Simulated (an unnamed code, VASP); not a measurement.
## Two plane-wave programs on ZrO2

File INCAR:

```
ALGO = Normal
EDIFF = 1E-6
ENCUT = 600
GGA = PE
GGA_COMPAT = F
ISIF = 2
ISMEAR = 0
LASPH = T
LCHARG = F
LREAL = F
LWAVE = F
NBANDS = 19
NELM = 120
PREC = Accurate
SIGMA = 0.05
```

Contents of KPOINTS:

```
k-points
0
Gamma
  8 8 8
```

POSCAR

```
ZrO2
1.0
    0.0000000000      2.6233607203      2.6658591640
    2.6233607203      0.0000000000      2.6658591640
    2.6233607203      2.6233607203      0.0000000000
Zr O
1 2
Direct
    0.0000000000      0.0000000000      0.0000000000
    0.2500000000      0.2500000000      0.2500000000
    0.7500000000      0.7500000000      0.7500000000
```

Input for the unnamed code:

```yaml
crystal:
  lattice:
    - [0.0, 2.6233607203, 2.665859164]
    - [2.6233607203, 0.0, 2.665859164]
    - [2.6233607203, 2.6233607203, 0.0]
  atoms:
    - { symbol: Zr, position: [0.0, 0.0, 0.0] }
    - { symbol: O, position: [0.25, 0.25, 0.25] }
    - { symbol: O, position: [0.75, 0.75, 0.75] }
basis:
  ecutwfc: 520.0
kpoints:
  mp_grid: { grid: [8, 8, 8] }
hamiltonian:
  xc: pbe
scf:
  occupations: { method: gaussian, width: 0.05 }
output:
  forces: true
  stress: true
  eigenvalues: true
```

Alike in both runs: task single point; functional PBE; k mesh 8 × 8 × 8; occupations gaussian, width 0.05 eV; no spin polarisation.

|  | VASP | unnamed code |
| --- | --- | --- |
| version | VASP 6.6.1 | unnamed code |
| potentials or method | VASP PAW PBE potentials, release 64 (Zr_sv, O), cutoff 600 eV | scalar-relativistic, plane waves, PAW |
| valence electrons in the cell | 24 | 24 |

|  | VASP | unnamed code | unnamed code less VASP |
| --- | --- | --- | --- |
| gap on the k mesh at the Fermi level (eV) | 2.93 | 2.93 | +0.006 |
| least direct gap on the mesh (eV) | 3.36 | 3.36 | +0.004 |
| pressure (GPa) | -17.8 | -17.8 | 0.00 |
| traceless stress, the component that is largest in VASP (GPa) | -4.06 | -4.07 | -0.002 |

Time and hardware:

- unnamed code: 2 s of wall time on 1 thread of an Arm Neoverse V2, started by `dft run input.yaml --threads 1 --pin off --max-ram 2048MiB --backend cpu --events-out ev --progress --plain --runs-dir out`.

Each run was timed once on a shared host, so it is rough. A run may also have computed things that aren't shown. The unnamed code was a development build. These times show the scale of the cost.
